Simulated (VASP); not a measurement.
Crystal: Y.

```
CELL_PARAMETERS angstrom
3.64740 0.00000 0.00000
-1.82370 3.15874 0.00000
0.00000 0.00000 5.73060
ATOMIC_POSITIONS crystal
Y 0.33333 0.66667 0.25000
Y 0.66667 0.33333 0.75000
```

* Program: VASP 6.6.1
* Task: relaxation of cell and atoms
* Functional: PBEsol
* Potentials or basis: VASP PAW PBE potentials, release 64 (Y_sv)
* Cutoff: 500 eV
* k mesh: 7 × 7 × 4
* Occupations: gaussian, width 0.1 eV
* Spin: no spin polarisation

At the start: pressure -2.1 GPa; volume 33.01 Å³/atom.

**Question.** Where does the relaxation end?

**Answer.** Over 6 steps the energy falls by 12.0 meV/atom and the volume is 31.40 Å³/atom (-4.9 %); space group P6_3/mmc (No. 194, to 0.1 Å) before and after.

Step by step:
| step | energy change (eV) | largest force (eV/Å) | pressure (GPa) | volume (Å³) |
| --- | --- | --- | --- | --- |
| 1 | 0.0000 | 0.0000 | -2.09 | 66.02 |
| 2 | -0.0225 | 0.0000 | 0.52 | 62.00 |
| 3 | -0.0236 | 0.0000 | 0.05 | 62.66 |
| 4 | -0.0236 | 0.0000 | -0.02 | 62.73 |
| 5 | -0.0239 | 0.0000 | -0.02 | 62.76 |
| 6 | -0.0241 | 0.0000 | -0.04 | 62.80 |

Final structure:
```
CELL_PARAMETERS angstrom
3.60586 0.00000 0.00000
-1.80293 3.12277 0.00000
0.00000 0.00000 5.57684
ATOMIC_POSITIONS crystal
Y 0.33333 0.66667 0.25000
Y 0.66667 0.33333 0.75000
```

Caveat: the PAW data sets were made with another functional, which shifts forces and pressure a little.

Run time: the PBEsol cell relaxation behind this (2 atoms in its input) took 1.8 min (wall time) on one MPI rank of Intel Xeon 8481C. Launch command: `mpirun -np 1 vasp_std > vasp.out`. The host was shared with other jobs, which can slow a run.
